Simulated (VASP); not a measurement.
# Si7GeO15 (a cell with a defect) (vacancy hop of O beside Ge) in VASP: notebook, part 2 of 2

VASP 6.6.1. Earlier steps stand in the parts before.

### Step 3. Single point, PBE

INCAR reads:

```
PREC = Accurate
ENCUT = 520
EDIFF = 1E-6
ISMEAR = -1
SIGMA = 0.01
LREAL = F
LASPH = T
NELM = 120
ALGO = Normal
ISIF = 2
LWAVE = F
LCHARG = T
GGA = PE
LELF = T
LVHAR = T
NBANDS = 83
GGA_COMPAT = F
```

KPOINTS reads:

```
regular mesh
0
Gamma
  1 1 1
```

POSCAR reads:

```
Si7GeO15
1.0
    0.0000000000      5.0813926900      7.0944098900
    5.0813926900      0.0000000000      7.0944098900
    5.0813926900      5.0813926900      0.0000000000
Si Ge O
7 1 15
Direct
    0.2632404501      0.2356692903      0.4883081376
    0.7691462494      0.7245497942      1.0001804170
    0.1454914892      0.6201674716      0.1088848796
    0.6177814965      0.1233492014      0.6466662963
    0.3826907330      0.8580543509      0.3770351453
    0.8708653760      0.3746400177      0.8633942716
    0.0044233606      0.0026377537      0.2483491993
    0.4395139762      0.5228194925      0.8104210331
    0.0456075507      0.2953793569      0.6532271053
    0.5994837781      0.7321925684      0.2134779336
    1.1202959023      0.7705105029      0.2127904135
    0.4068930719      0.2469697319      0.5631288941
    0.9331217179      0.7400154410      1.0335471690
    0.1819624262      1.0063456057      0.2661347315
    0.6355317887      0.5300474327      0.8223655761
   -0.0963463880      0.1729600321      0.0469028798
    0.3518069099      0.6962035478      0.5743865035
    0.3946024540      0.0040213914      0.4485547585
    0.9068872261      0.5020638967      0.9348811416
    0.5905171296      0.2695372667      0.7585193482
    0.8222411167      0.0497229045      0.4567813636
    0.2087328811      0.3996320619      0.2658550877
    0.6510987378      0.9148086793      0.8164503157
```

Potentials or basis: VASP PAW PBE potentials, release 64 (Si, Ge_d, O).

The run is started by

```sh
$ cat potpaw_PBE.64/Si/POTCAR potpaw_PBE.64/Ge_d/POTCAR potpaw_PBE.64/O/POTCAR > POTCAR
$ mpirun -np 1 vasp_gam > vasp.out
```

OUTCAR:

```text
PREC = Accurate
   ENCUT = 520
   EDIFF = 1E-6
   ISMEAR = -1
   LREAL = F
   LASPH = T
   NELM = 120
   ISIF = 2
   GGA = PE

 ion  position               nearest neighbor table
   1  0.263  0.236  0.488-  18 1.62   9 1.62  12 1.62  22 1.63   5 3.09   4 3.13
   2  0.769  0.725  0.000-  23 1.62  10 1.62  19 1.62  13 1.64   6 3.04   4 3.12   3 3.13
   3  0.145  0.620  0.109-  22 1.61  11 1.62  13 1.62   8 2.45   2 3.13
   4  0.618  0.123  0.647-  20 1.62  23 1.63  21 1.63  12 1.63   2 3.12   1 3.13
[... 317 lines left out ...]
  Total       -1.5148762      0.8826733      0.6845634      0.7412539     -1.7108475      2.5742224
  in kB       -6.6248483      3.8601021      2.9937290      3.2416476     -7.4818691     11.2575753
  external PRESSURE =       0.0763276 kB  Pullay stress =       0.0000000 kB

 VOLUME and BASIS-vectors are now :
 -----------------------------------------------------------------------------
  energy-cutoff  :      520.00
  volume of cell :      366.36
      direct lattice vectors                 reciprocal lattice vectors
     0.000000000  5.081392690  7.094409890    -0.098398221  0.098398221  0.070478025
     5.081392690  0.000000000  7.094409890     0.098398221 -0.098398221  0.070478025
     5.081392690  5.081392690  0.000000000     0.098398221  0.098398221 -0.070478025

 POSITION                                       TOTAL-FORCE (eV/Angst)
 -----------------------------------------------------------------------------------
      3.67881      3.81891      3.53947        -0.004922     -0.023148      0.009359
      3.68264      3.90925     10.59689         0.005111      0.013958      0.009105
      3.70460      1.29259      5.43190        -0.048704      0.003466      0.037224
      3.91275      6.42516      5.25788        -0.025990     -0.007243     -0.006186
      6.27597      3.86047      8.80235        -0.016746     -0.001165      0.024889
      6.29094      8.81245      8.83613        -0.031705      0.014062      0.002552
[... 15 lines left out ...]
      3.38160      2.41157      4.31599         0.007470      0.024168     -0.009826
      8.79721      7.45719     11.10919         0.003224      0.000513      0.009578
 -----------------------------------------------------------------------------------
    total drift:                                0.000404     -0.000166     -0.000803

  FREE ENERGIE OF THE ION-ELECTRON SYSTEM (eV)
  ---------------------------------------------------
  free  energy   TOTEN  =      -176.7416115892 eV

  energy  without entropy=     -176.7416115892  energy(sigma->0) =     -176.74161159
```

It took 50 s on 1 thread of Intel Xeon 6975P-C (Granite Rapids), shared host; peak memory 0.55 GiB.

What came out:

```yaml
Free_energy: -176.7416 eV
Pressure: 0.0 GPa
Largest_force: 0.090 eV/Å
Band_gap_on_the_k_mesh: 5.74 eV
```

Forces on the atoms (eV/Å):
```
Si  -0.005 -0.023  0.009
Si   0.005  0.014  0.009
Si  -0.049  0.003  0.037
Si  -0.026 -0.007 -0.006
Si  -0.017 -0.001  0.025
Si  -0.032  0.014  0.003
Si  -0.005  0.000 -0.020
Ge  -0.021 -0.008  0.012
O    0.011  0.010  0.002
O    0.009 -0.009  0.005
O    0.022 -0.009  0.014
O   -0.006  0.009 -0.001
O   -0.003 -0.016 -0.020
O   -0.001  0.011  0.001
O    0.005 -0.056 -0.061
O    0.004 -0.003  0.011
O    0.016  0.078 -0.039
O   -0.004 -0.004 -0.009
O   -0.003 -0.005 -0.006
O    0.079 -0.018  0.040
O    0.008 -0.004 -0.004
O    0.007  0.024 -0.010
O    0.003  0.001  0.010
```

Levels at points of the mesh, in eV from the valence-band top:
```
           k point  band 63  band 64  band 65  band 66  band 67  band 68  band 69  band 70
(0.00, 0.00, 0.00)    -0.47    -0.24    -0.14     0.00     5.74     6.17     6.39     6.63
```

Caveat: the k points lie up to 0.98 Å⁻¹ apart.

### Step 4. Single point, PBE

INCAR reads:

```
ALGO = Normal
EDIFF = 1E-6
ENCUT = 520
GGA = PE
GGA_COMPAT = False
ISIF = 2
ISMEAR = -1
LASPH = True
LCHARG = False
LREAL = False
LWAVE = False
NBANDS = 83
NELM = 120
PREC = Accurate
SIGMA = 0.01
```

KPOINTS reads:

```
k-points
0
Gamma
  1 1 1
```

POSCAR reads:

```
Si7GeO15
1.0
    0.0000000000      5.0813926900      7.0944098900
    5.0813926900      0.0000000000      7.0944098900
    5.0813926900      5.0813926900      0.0000000000
Si Ge O
7 1 15
Direct
    0.2579089910      0.2461275752      0.4995760598
    0.7409383800      0.7635660348      0.9912890893
    0.1230182102      0.6248235529      0.1178984193
    0.6162794992      0.1563660182      0.6274708633
    0.3911029359      0.8593696386      0.3779606335
    0.8769027668      0.3686560798      0.8687196523
    0.0029887294      0.0095979411      0.2545103618
    0.5177660680      0.4454947396      0.7362612014
    0.0239039828      0.3379031357      0.6368752966
    0.5070974488      0.8707697947      0.1330250920
    1.0616451233      0.8134513550      0.1959254661
    0.3943008693      0.2225686192      0.6255896049
    0.9060608933      0.6724629267      1.1248124577
    0.1612812152      0.9311886478      0.3903490506
    0.6811577581      0.3752126964      0.8885461571
    0.0123143149      0.1746896813      0.0434101719
    0.5338746823      0.6232228251      0.5036564281
    0.3698464513      0.0162947560      0.4694917499
    0.8010077963      0.5837834904      0.9029864683
    0.2622712059      0.6075688648      0.8827115489
    0.7665372208      0.1315935750      0.3976867157
    0.2514613803      0.4039805905      0.2763094817
    0.7399164864      0.9457047542      0.7939464673
```

The run is started by

```sh
$ cat potpaw_PBE.64/Si/POTCAR potpaw_PBE.64/Ge_d/POTCAR potpaw_PBE.64/O/POTCAR > POTCAR
$ mpirun -np 1 vasp_gam > vasp.out
```

Run time: 47 s. Hardware: 1 thread of Intel Xeon 6975P-C (Granite Rapids), shared host; peak memory 0.56 GiB.

Results (log left out):

- Free energy: -176.7213 eV
- Pressure: 0.3 GPa
- Largest force: 0.095 eV/Å
- Band gap on the k mesh: 5.70 eV

Forces in eV/Å, atoms in the order of the input:
```
Si  -0.003  0.025  0.016
Si  -0.028 -0.007  0.012
Si   0.037  0.023 -0.005
Si   0.056  0.005  0.037
Si   0.022 -0.007  0.008
Si   0.009  0.006  0.038
Si   0.005 -0.001 -0.018
Ge   0.016 -0.003  0.019
O    0.000  0.004 -0.007
O    0.004  0.008 -0.006
O   -0.016 -0.005 -0.011
O   -0.012 -0.026 -0.011
O   -0.006 -0.010  0.012
O   -0.010  0.008  0.011
O   -0.018 -0.077 -0.038
O    0.002 -0.007 -0.005
O    0.008  0.063 -0.070
O   -0.004 -0.020  0.000
O    0.014  0.007 -0.004
O   -0.073  0.015  0.033
O   -0.023  0.006  0.010
O    0.016 -0.018 -0.001
O    0.003  0.010 -0.020
```

Stress tensor (GPa, compression positive):
```
-0.39 -0.03 -0.66
-0.03  0.48 -0.16
-0.66 -0.16  0.92
```

Levels at points of the mesh, in eV from the valence-band top:
```tsv
k point	band 62	band 63	band 64	band 65	band 66	band 67	band 68	band 69	band 70	band 71
(0.00, 0.00, 0.00)	-0.59	-0.50	-0.18	-0.14	0.00	5.70	6.07	6.53	6.68	8.72
```

Caveat: the k points lie up to 0.98 Å⁻¹ apart.

### Step 5. Single point, PBE

INCAR reads:

```
  ALGO = Normal
  EDIFF = 1E-6
  ENCUT = 520
  GGA = PE
  GGA_COMPAT = False
  ISIF = 2
  ISMEAR = -1
  LASPH = True
  LCHARG = True
  LELF = True
  LREAL = False
  LVHAR = True
  LWAVE = False
  NBANDS = 83
  NELM = 120
  PREC = Accurate
  SIGMA = 0.01
```

KPOINTS is that of step 4.

POSCAR reads:

```
Si7GeO15
1.0
    0.0000000000      5.0813926900      7.0944098900
    5.0813926900      0.0000000000      7.0944098900
    5.0813926900      5.0813926900      0.0000000000
Si Ge O
7 1 15
Direct
    0.2795957645      0.2216380316      0.5070021712
    0.7661865354      0.7477968919      1.0005175057
    0.1303376704      0.6143282119      0.1429742118
    0.6202771143      0.1450739274      0.6509470154
    0.3762925628      0.8736323974      0.3540824006
    0.8667641725      0.3934569225      0.8415714216
   -0.0182805760      0.0262335983      0.2464302332
    0.4970786718      0.4653533142      0.7293457320
    0.0427556793      0.3127997565      0.6336185373
    0.5283465382      0.8393931541      0.1246870300
    1.0766519067      0.8003691855      0.2191367484
    0.4100292509      0.1829625646      0.6539587795
    0.9090986897      0.6630106433      1.1588345800
    0.1384099980      1.0178791264      0.3224689662
    0.6427650045      0.4988239544      0.8039572719
   -0.0701800411      0.1908167133      0.0292904637
    0.4418636932      0.6452994564      0.4887250821
    0.3930036300     -0.0005874822      0.4535877009
    0.8610249551      0.5647955369      0.8891981712
    0.2533546755      0.5994690397      0.9034114629
    0.7634416368      0.1182992123      0.4196269365
    0.2721965302      0.3930730374      0.2945892263
    0.7538912091      0.9470398319      0.8219854232
```

The run is started by

```sh
$ cat potpaw_PBE.64/Si/POTCAR potpaw_PBE.64/Ge_d/POTCAR potpaw_PBE.64/O/POTCAR > POTCAR
$ mpirun -np 1 vasp_gam > vasp.out
```

Run time: 45 s. Hardware: 1 thread of Intel Xeon 6975P-C (Granite Rapids), shared host; peak memory 0.52 GiB.

Results (log left out):

```
Free energy            : -176.5474 eV
Pressure               : 0.2 GPa
Largest force          : 0.117 eV/Å
Band gap on the k mesh : 5.72 eV
```

Forces on the atoms (eV/Å):
```
Si  -0.008  0.013  0.004
Si  -0.007 -0.013  0.018
Si   0.023  0.020  0.003
Si   0.050 -0.018  0.039
Si   0.005 -0.004  0.016
Si  -0.010  0.024  0.020
Si   0.016 -0.004 -0.014
Ge   0.048 -0.041  0.029
O    0.009 -0.023  0.019
O    0.018 -0.014  0.013
O    0.002  0.008 -0.018
O    0.008 -0.020 -0.014
O    0.007  0.002  0.002
O    0.008  0.024 -0.021
O    0.000 -0.048 -0.085
O   -0.030  0.008  0.013
O   -0.020  0.106 -0.045
O   -0.007 -0.001 -0.016
O    0.011  0.013 -0.021
O   -0.063 -0.025  0.036
O   -0.018 -0.019  0.024
O   -0.024 -0.007  0.007
O   -0.017  0.017 -0.010
```

Stress tensor (GPa, compression positive):
```
-1.14  0.03 -2.34
 0.03  0.84 -0.45
-2.34 -0.45  0.95
```

Levels at points of the mesh, in eV from the valence-band top:
```
           k point  band 64  band 65  band 66  band 67  band 68  band 69
(0.00, 0.00, 0.00)    -0.17    -0.09     0.00     5.72     5.98     6.27
```

Caveat: the k points lie up to 0.98 Å⁻¹ apart.
